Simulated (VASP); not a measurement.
# CuAu (P4/mmm) in VASP: notebook

CuAu is run at these levels: PBEsol; tasks: relaxation of shape and atoms at fixed volume.

Everything below comes from runs of VASP 6.6.1. Logs are shortened: lines on timing, memory, paths and dates and some standing lists are left out, and cuts for length are marked.

## 1. The cell of the first run

The structure is tetragonal, space group P4/mmm (No. 123). The conventional cell has a = 2.806 Å, b = 2.806 Å, c = 3.503 Å, α = 90.00°, β = 90.00°, γ = 90.00°. Cu (site symmetry 4/mmm) has 8 Au at 2.65 Å and 6 Cu at 2.81 to 3.50 Å within 3.6 Å. Au (site symmetry 4/mmm) has 8 Cu at 2.65 Å and 6 Au at 2.81 to 3.50 Å within 3.6 Å.

## 2. Relaxation of shape and atoms at fixed volume, PBEsol (13.79 Å³/atom)

Input file INCAR:

```
SYSTEM = CuAu
PREC = Accurate
ENCUT = 600
EDIFF = 1E-6
ISMEAR = 0
SIGMA = 0.1
LREAL = .FALSE.
LASPH = .TRUE.
NELM = 100
ALGO = Fast
ISIF = 4
LWAVE = .FALSE.
LCHARG = .FALSE.
GGA = PS
IBRION = 2
NSW = 50
EDIFFG = -0.01
```

Input file KPOINTS:

```
regular mesh
0
G
  14 14 12
  0 0 0
```

Input file POSCAR:

```
CuAu
1.0
    2.8056389974      0.0000000000      0.0000000000
    0.0000000000      2.8056389974      0.0000000000
    0.0000000000      0.0000000000      3.5025965987
Cu Au
1 1
Direct
    0.5000000000      0.5000000000      0.5000000000
    0.0000000000      0.0000000000      0.0000000000
```

Potentials or basis: VASP PAW PBE potentials, release 64 (Cu, Au).

The run is started by

```bash
$ cat potpaw_PBE.64/Cu/POTCAR potpaw_PBE.64/Au/POTCAR > POTCAR
$ mpirun -np 1 vasp_std > vasp.out
```

OUTCAR:

```text
SYSTEM = CuAu
   PREC = Accurate
   ENCUT = 600
   EDIFF = 1E-6
   ISMEAR = 0
   LREAL = .FALSE.
   LASPH = .TRUE.
   NELM = 100
   ISIF = 4
   GGA = PS
   IBRION = 2
   NSW = 50
   EDIFFG = -0.01

 ion  position               nearest neighbor table
   1  0.500  0.500  0.500-   2 2.65   2 2.65   2 2.65   2 2.65   2 2.65   2 2.65   2 2.65   2 2.65

   2  0.000  0.000  0.000-   1 2.65   1 2.65   1 2.65   1 2.65   1 2.65   1 2.65   1 2.65   1 2.65

  LATTYP: Found a simple tetragonal cell.
 ALAT       =     2.8056389974
 C/A-ratio  =     1.2484131429

  Lattice vectors:

 A1 = (   2.8056389974,   0.0000000000,   0.0000000000)
 A2 = (   0.0000000000,   2.8056389974,   0.0000000000)
 A3 = (   0.0000000000,   0.0000000000,   3.5025965987)

Analysis of symmetry for initial positions (statically):
=====================================================================
 Subroutine PRICEL returns:
 Original cell was already a primitive cell.

 Routine SETGRP: Setting up the symmetry group for a
 simple tetragonal supercell.

 Subroutine GETGRP returns: Found 16 space group operations
 (whereof 16 operations were pure point group operations)
 out of a pool of 16 trial point group operations.

The static configuration has the point symmetry D_4h.

Analysis of symmetry for dynamics (positions and initial velocities):
=====================================================================
 Subroutine PRICEL returns:
 Original cell was already a primitive cell.

 Routine SETGRP: Setting up the symmetry group for a
 simple tetragonal supercell.

 Subroutine GETGRP returns: Found 16 space group operations
 (whereof 16 operations were pure point group operations)
 out of a pool of 16 trial point group operations.

The dynamic configuration has the point symmetry D_4h.

 Subroutine INISYM returns: Found 16 space group operations
 (whereof 16 operations are pure point group operations),
 and found     1 'primitive' translations

----------------------------------------------------------------------------------------

                                     Primitive cell

  volume of cell :      27.5711

  direct lattice vectors                    reciprocal lattice vectors
     2.805638997  0.000000000  0.000000000     0.356425043  0.000000000  0.000000000
     0.000000000  2.805638997  0.000000000     0.000000000  0.356425043  0.000000000
     0.000000000  0.000000000  3.502596599     0.000000000  0.000000000  0.285502476

  length of vectors
     2.805638997  2.805638997  3.502596599     0.356425043  0.356425043  0.285502476

  position of ions in fractional coordinates (direct lattice)
     0.500000000  0.500000000  0.500000000
     0.000000000  0.000000000  0.000000000

  ion indices of the primitive-cell ions
   primitive index   ion index
                 1           1
                 2           2

----------------------------------------------------------------------------------------

 KPOINTS: regular mesh

Automatic generation of k-mesh.
 Grid dimensions read from file:
 generate k-points for:   14   14   12

 Generating k-lattice:

  Cartesian coordinates                     Fractional coordinates (reciprocal lattice)
     0.025458932  0.000000000  0.000000000     0.071428571  0.000000000  0.000000000
     0.000000000  0.025458932  0.000000000     0.000000000  0.071428571  0.000000000
     0.000000000  0.000000000  0.023791873     0.000000000  0.000000000  0.083333333

  Length of vectors
     0.025458932  0.025458932  0.023791873

  Shift w.r.t. Gamma in fractional coordinates (k-lattice)
     0.000000000  0.000000000  0.000000000

 Subroutine IBZKPT returns following result:
 ===========================================

 Found    252 irreducible k-points:

 Following reciprocal coordinates:
            Coordinates               Weight
  0.000000  0.000000  0.000000      1.000000
  0.071429  0.000000  0.000000      4.000000
  0.142857  0.000000  0.000000      4.000000
  0.214286  0.000000  0.000000      4.000000
  0.285714  0.000000  0.000000      4.000000
  0.357143  0.000000  0.000000      4.000000
[... 16 lines left out ...]
  0.285714  0.214286  0.000000      8.000000
  0.357143  0.214286  0.000000      8.000000
 [... further k-points ...]
   k-points           NKPTS =    252   k-points in BZ     NKDIM =    252   number of bands    NBANDS=     15
   number of dos      NEDOS =    301   number of ions     NIONS =      2
   total plane-waves  NPLWV =  16128
   dimension x,y,z NGX =    24 NGY =   24 NGZ =   28
   dimension x,y,z NGXF=    48 NGYF=   48 NGZF=   56
   ions per type =               1   1
   NGX,Y,Z   is equivalent  to a cutoff of  14.22, 14.22, 13.29 a.u.
   NGXF,Y,Z  is equivalent  to a cutoff of  28.44, 28.44, 26.58 a.u.
 SYSTEM =  CuAu
   PREC   = accura    normal or accurate (medium, high low for compatibility)
   ISTART =      0    job   : 0-new  1-cont  2-samecut
   ICHARG =      2    charge: 1-file 2-atom 10-const
   ISPIN  =      1    spin polarized calculation?
   LNONCOLLINEAR =      F non collinear calculations
   LSORBIT =      F    spin-orbit coupling
   LASPH  =      T    aspherical Exc in radial PAW
   ENCUT  =  600.0 eV  44.10 Ry    6.64 a.u.   5.60  5.60  7.00*2*pi/ulx,y,z
   NELM   =    100;   NELMIN=  2; NELMDL= -5     # of ELM steps
   EDIFF  = 0.1E-05   stopping-criterion for ELM
   LREAL  =      F    real-space projection
   EDIFFG = -.1E-01   stopping-criterion for IOM
   NSW    =     50    number of steps for IOM
   IBRION =      2    ionic relax: 0-MD 1-quasi-New 2-CG
   NFREE  =      1    steps in history (QN), initial steepest desc. (CG)
   ISIF   =      4    stress and relaxation
   ISYM   =      2    0-nonsym 1-usesym 2-fastsym
   POTIM  = 0.5000    time-step for ionic-motion
   TEBEG  =    0.0;   TEEND  =   0.0 temperature during run
   PSTRESS=    0.0 pullay stress
   NELECT =      22.0000    total number of electrons
   NUPDOWN=      -1.0000    fix difference up-down
   EMIN   =  10.00;   EMAX   =-10.00  energy-range for DOS
   EFERMI =   0.00;   METHOD = LEGACY
   ISMEAR =     0;   SIGMA  =   0.10  broadening in eV -4-tet -1-fermi 0-gaus
   EFERMI_NEDOS =   21; number of points for ismear=-14 and -15
   IALGO  =     68    algorithm
   IMIX   =      4    mixing-type and parameters
     AMIX     =   0.40;   BMIX     =  1.00
     AMIX_MAG =   1.60;   BMIX_MAG =  1.00
  volume/ion in A,a.u.               =      13.79        93.03
  Fermi-wavevector in a.u.,A,eV,Ry     =   1.518441  2.869437 31.370436  2.305662
  Thomas-Fermi vector in A             =   2.627561
   LORBIT       =      0    0 simple, 1 ext, 2 COOP (PROOUT), +10 PAW based schemes
   GGA     = PS    functional components
   LHFCALC =     F    Hartree Fock is set to
   AEXX    =    0.0000 exact exchange contribution
   IVDW    =     0    specifies the selected vdW correction
   LEPSILON=     F    determine dielectric tensor
   LRPA    =     F    only Hartree local field effects (RPA)
 conjugate gradient relaxation of ions
 non-spin polarized calculation
 RMM-DIIS sequential band-by-band and
 Gauss-broadening in eV      SIGMA  =   0.10
  energy-cutoff  :      600.00
  volume of cell :       27.57
 maximum number of plane-waves:       944
 NGX is ok and might be reduce to    24

 number of electron      22.0000015 magnetization

 Free energy of the ion-electron system (eV)
  ---------------------------------------------------
  ext. energy  EPLUGINS =         0.00000000
  ---------------------------------------------------
  free energy    TOTEN  =        -8.34567112 eV

  energy without entropy =       -8.34345195  energy(sigma->0) =       -8.34456153

 E-fermi :   9.3724     XC(G=0): -13.1577

 val. band max:        9.3584508496   @ k =   0.3571   0.1429   0.5000
 cond. band min:       9.3856399978   @ k =   0.3571   0.0714   0.4167
 fundamental gap:      0.0271891482
 Fermi energy:         9.3724442381

 k-point     1 :       0.0000    0.0000    0.0000
  band No.  band energies     occupation
      1      -0.9611      2.00000
      2       2.4314      2.00000
      3       2.5525      2.00000
      4       5.0373      2.00000
      5       5.0373      2.00000
      6       6.0727      2.00000
      7       6.4726      2.00000
      8       7.1932      2.00000
      9       7.6262      2.00000
     10       7.8598      2.00000
     11       7.8598      2.00000
     12      12.1039      0.00000
     13      18.8281      0.00000
     14      18.9389      0.00000
     15      18.9389      0.00000

 k-point     2 :       0.0714    0.0000    0.0000
  band No.  band energies     occupation
      1      -0.8407      2.00000
      2       2.4931      2.00000
      3       2.6195      2.00000
      4       4.9751      2.00000
      5       5.0680      2.00000
      6       6.0261      2.00000
      7       6.4907      2.00000
      8       7.1814      2.00000
      9       7.5619      2.00000
     10       7.6753      2.00000
     11       7.8301      2.00000
     12      12.4465      0.00000
     13      17.8778      0.00000
     14      19.1345      0.00000
     15      19.1562      0.00000

 k-point     3 :       0.1429    0.0000    0.0000
  band No.  band energies     occupation
      1      -0.4903      2.00000
      2       2.6314      2.00000
      3       2.8542      2.00000
      4       4.7954      2.00000
      5       5.1578      2.00000
      6       5.8916      2.00000
      7       6.5288      2.00000
      8       7.1611      2.00000
      9       7.2753      2.00000
     10       7.3978      2.00000
     11       7.7431      2.00000
     12      13.3186      0.00000
     13      16.2097      0.00000
     14      19.1606      0.00000
     15      19.7779      0.00000
[... 343 lines left out ...]
 k-point    23 :       0.2857    0.2143    0.0000
  band No.  band energies     occupation
      1       1.6013      2.00000
      2       3.4689      2.00000
      3       3.9950      2.00000
      4       4.0408      2.00000
      5       4.5495      2.00000
      6       5.1181      2.00000
      7       6.7626      2.00000
      8       6.8255      2.00000
      9       6.9490      2.00000
     10       7.2969      2.00000
     11       7.8893      2.00000
     12      13.6745      0.00000
     13      16.5768      0.00000
     14      17.1220      0.00000
     15      19.7871      0.00000

 k-point    24 :       0.3571    0.2143    0.0000
  band No.  band energies     occupation
      1       2.1804      2.00000
      2       3.4580      2.00000
      3       3.7723      2.00000
      4       4.1349      2.00000
      5       4.4432      2.00000
      6       5.5082      2.00000
      7       6.8163      2.00000
      8       6.9454      2.00000
      9       7.0362      2.00000
     10       7.4707      2.00000
     11       7.7769      2.00000
     12      11.9245      0.00000
     13      17.5111      0.00000
     14      18.3286      0.00000
     15      19.9596      0.00000

 [... further k-points ...]
[... 5 lines left out ...]
  --------------------------------------------------------------------------------------
  -------------------------------------------------------------------------------------
  Total        0.9335113      0.9335113      0.9172627      0.0000000      0.0000000     -0.0000000
  in kB       54.2470914     54.2470914     53.3028734      0.0000000      0.0000000     -0.0000000
  external PRESSURE =      53.9323521 kB  Pullay stress =       0.0000000 kB

 VOLUME and BASIS-vectors are now :
 -----------------------------------------------------------------------------
  energy-cutoff  :      600.00
  volume of cell :       27.57
      direct lattice vectors                 reciprocal lattice vectors
     2.805638997  0.000000000  0.000000000     0.356425043  0.000000000  0.000000000
     0.000000000  2.805638997  0.000000000     0.000000000  0.356425043  0.000000000
     0.000000000  0.000000000  3.502596599     0.000000000  0.000000000  0.285502476

 POSITION                                       TOTAL-FORCE (eV/Angst)
 -----------------------------------------------------------------------------------
      1.40282      1.40282      1.75130         0.000000      0.000000      0.000000
      0.00000      0.00000      0.00000         0.000000      0.000000      0.000000
 -----------------------------------------------------------------------------------
    total drift:                                0.000000      0.000000     -0.000000

  FREE ENERGIE OF THE ION-ELECTRON SYSTEM (eV)
  ---------------------------------------------------
  free  energy   TOTEN  =        -8.3456711168 eV

  energy  without entropy=       -8.3434519490  energy(sigma->0) =       -8.34456153

 reached required accuracy - stopping structural energy minimisation
```

Run time: 4.2 min. Hardware: 1 thread of AMD EPYC 7R43 (Zen 3), shared host; peak memory 0.23 GiB.

Results:

* Free energy: -8.3457 eV
* Pressure after relaxing: 5.4 GPa
* Band gap on the k mesh: zero (bands 11 and 12 overlap by 7.49 eV)

Stress tensor (GPa, compression positive):
```
5.42 0.00 0.00
0.00 5.42 0.00
0.00 0.00 5.33
```

Final structure:
```
CELL_PARAMETERS angstrom
2.80564 0.00000 0.00000
0.00000 2.80564 0.00000
0.00000 0.00000 3.50260
ATOMIC_POSITIONS crystal
Cu 0.50000 0.50000 0.50000
Au 0.00000 0.00000 0.00000
```

Levels at points of the mesh, in eV from the Fermi level:
| k point | band 7 | band 8 | band 9 | band 10 | band 11 | band 12 | band 13 | band 14 | band 15 |
| --- | --- | --- | --- | --- | --- | --- | --- | --- | --- |
| (0.00, 0.00, 0.00) | -2.90 | -2.18 | -1.75 | -1.51 | -1.51 | 2.73 | 9.46 | 9.57 | 9.57 |
| (0.50, 0.00, 0.00) | -3.21 | -3.20 | -2.62 | -2.40 | -1.06 | -0.31 | 10.22 | 10.33 | 12.24 |
| (0.50, 0.50, 0.00) | -1.80 | -1.79 | -1.36 | -1.36 | 0.19 | 0.19 | 5.02 | 6.99 | 10.63 |
| (0.00, 0.00, 0.50) | -3.43 | -2.92 | -2.56 | -2.56 | -2.40 | -2.17 | 14.19 | 14.66 | 14.67 |
| (0.50, 0.00, 0.50) | -1.99 | -1.88 | -1.60 | -1.52 | -1.29 | -1.28 | 2.86 | 4.87 | 15.79 |
| (0.50, 0.50, 0.50) | -3.15 | -2.26 | -1.80 | -1.78 | 5.32 | 5.61 | 5.61 | 6.20 | 6.79 |

Caveat: the PAW data sets were made with another functional, which shifts forces and pressure a little; spin-orbit coupling is left out, which moves the levels of the heavy elements.

## 3. Relaxation of shape and atoms at fixed volume, PBEsol (14.64 Å³/atom)

This run uses another cell than the first one, of 14.64 Å³/atom.

Input file INCAR:

```
ALGO     = Fast           # electronic algorithm
EDIFF    = 1E-7           # SCF threshold, eV
EDIFFG   = -0.01          # ionic threshold
ENCUT    = 600            # plane-wave cutoff, eV
GGA      = PS             # functional
IBRION   = 2              # ionic algorithm
ISIF     = 4              # what is computed and relaxed
ISMEAR   = 0              # smearing method
LASPH    = T              # aspherical terms in the spheres
LCHARG   = F              # write CHGCAR
LREAL    = F              # projectors in reciprocal space
LWAVE    = F              # write WAVECAR
NELM     = 100            # most SCF steps
NSW      = 50             # ionic steps
PREC     = Accurate       # precision mode
SIGMA    = 0.1            # smearing width, eV
```

Input file KPOINTS:

```
k-points
0
Gamma
  14 14 12
```

Input file POSCAR:

```
CuAu
1.0
    2.8623338480      0.0000000000      0.0000000000
    0.0000000000      2.8623338480      0.0000000000
    0.0000000000      0.0000000000      3.5733751953
Cu Au
1 1
Direct
    0.5000000000      0.5000000000      0.5000000000
    0.0000000000      0.0000000000      0.0000000000
```

Potentials or basis: VASP PAW PBE potentials, release 64 (Cu, Au).

The run is started by

```bash
$ cat potpaw_PBE.64/Cu/POTCAR potpaw_PBE.64/Au/POTCAR > POTCAR
$ mpirun -np 1 vasp_std > vasp.out
```

It took 5.2 min on 1 thread of AMD EPYC 7R43 (Zen 3), shared host; peak memory 0.23 GiB.

The run converged. Its results:

```yaml
Free_energy: -8.3493 eV
Pressure_after_relaxing: -4.7 GPa
Band_gap_on_the_k_mesh: zero (bands 11 and 12 overlap by 7.12 eV)
```

Stress tensor (GPa, compression positive):
```
-4.78  0.00  0.00
 0.00 -4.78  0.00
 0.00  0.00 -4.62
```

Final structure:
```xyz
2
Lattice="2.8623 0.0000 0.0000 0.0000 2.8623 0.0000 0.0000 0.0000 3.5734" Properties=species:S:1:pos:R:3 pbc="T T T"
Cu    1.4312    1.4312    1.7867
Au    0.0000    0.0000    0.0000
```

Levels at points of the mesh, in eV from the Fermi level:
```
           k point  band 9  band 10  band 11  band 12  band 13  band 14
(0.00, 0.00, 0.00)   -1.67    -1.46    -1.46     2.79     8.86     9.36
(0.50, 0.00, 0.00)   -2.43    -2.22    -0.99    -0.40     9.98     9.98
(0.50, 0.50, 0.00)   -1.32    -1.32     0.37     0.37     4.62     6.51
(0.00, 0.00, 0.50)   -2.37    -2.37    -2.22    -2.02    13.97    14.21
(0.50, 0.00, 0.50)   -1.53    -1.47    -1.03    -1.03     2.57     4.50
(0.50, 0.50, 0.50)   -1.79    -1.69     5.10     5.45     5.45     5.71
```

Caveat: the PAW data sets were made with another functional, which shifts forces and pressure a little; spin-orbit coupling is left out, which moves the levels of the heavy elements.

The gap in the log of VASP goes by the Fermi energy; the results here count the filled bands.